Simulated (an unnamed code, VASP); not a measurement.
## Two plane-wave programs on CdTe

INCAR

```
ALGO = Normal
EDIFF = 1E-6
ENCUT = 500
GGA = PS
GGA_COMPAT = F
ISIF = 2
ISMEAR = 0
LASPH = T
LCHARG = F
LREAL = F
LWAVE = F
NBANDS = 16
NELM = 120
PREC = Accurate
SIGMA = 0.05
```

The input KPOINTS:

```
k-points
0
Gamma
  8 8 8
```

POSCAR

```
CdTe
1.0
    0.0000000000      3.2933415999      3.2933415999
    3.2446715270      0.0486700729      3.2446715270
    3.2446715270      3.2446715270      0.0486700729
Cd Te
1 1
Direct
    0.0000000000      0.0000000000      0.0000000000
    0.7500000000      0.7500000000      0.7500000000
```

Input for the unnamed code:

```yaml
crystal:
  lattice:
    - [0.0, 3.2933415999, 3.2933415999]
    - [3.244671527, 0.0486700729, 3.244671527]
    - [3.244671527, 3.244671527, 0.0486700729]
  atoms:
    - { symbol: Cd, position: [0.0, 0.0, 0.0] }
    - { symbol: Te, position: [0.75, 0.75, 0.75] }
basis:
  ecutwfc: 420
kpoints:
  mp_grid: { grid: [8, 8, 8] }
hamiltonian:
  xc: pbesol
scf:
  occupations: { method: gaussian, width: 0.05 }
output:
  forces: true
  stress: true
  eigenvalues: true
```

Change from the starting cell: strain +0.0300 x Voigt [0, 0, 0, 1, 0, 0], atoms carried along.

Alike in both runs: task single point; functional PBEsol; k mesh 8 × 8 × 8; occupations gaussian, width 0.05 eV; no spin polarisation.

```csv
,VASP,unnamed code
version,VASP 6.6.1,unnamed code
potentials or method,"VASP PAW PBE potentials, release 64 (Cd, Te), cutoff 500 eV","scalar-relativistic, plane waves, PAW"
valence electrons in the cell,18,36
```

VASP gave:

| Quantity | Value |
| --- | --- |
| gap on the k mesh at the Fermi level (eV) | 0.61 |
| least direct gap on the mesh (eV) | 0.61 |
| pressure (GPa) | 0.2 |
| traceless stress, the component that is largest in VASP (GPa) | -1.14 |
| rms of the force components (eV/Å) | 0.102 |

What did the unnamed code give for the same quantities?

gap on the k mesh at the Fermi level (eV): 0.61; least direct gap on the mesh (eV): 0.61; pressure (GPa): 0.1; traceless stress, the component that is largest in VASP (GPa): -1.12; rms of the force components (eV/Å): 0.099.

VASP's potentials were made for PBE, not for PBEsol. Atom by atom the forces differ by 0.003 eV/Å (rms over components). VASP's potentials hold 18 valence electrons a cell and the unnamed code's 36, so a difference there can come from the potentials and not from the codes.

Neither program's run includes spin-orbit coupling.

How long it took:

- unnamed code: 3.5 s of wall time on 1 thread of an AMD EPYC 9R45 (Zen 5), started by `dft run input.yaml --threads 1 --pin off --max-ram 2560MiB --backend cpu --events-out ev --progress --plain --runs-dir out`.

Each time is that of a single run on a host shared with other jobs, which can slow it. A time includes anything else that the run computed. The unnamed code was a development build.
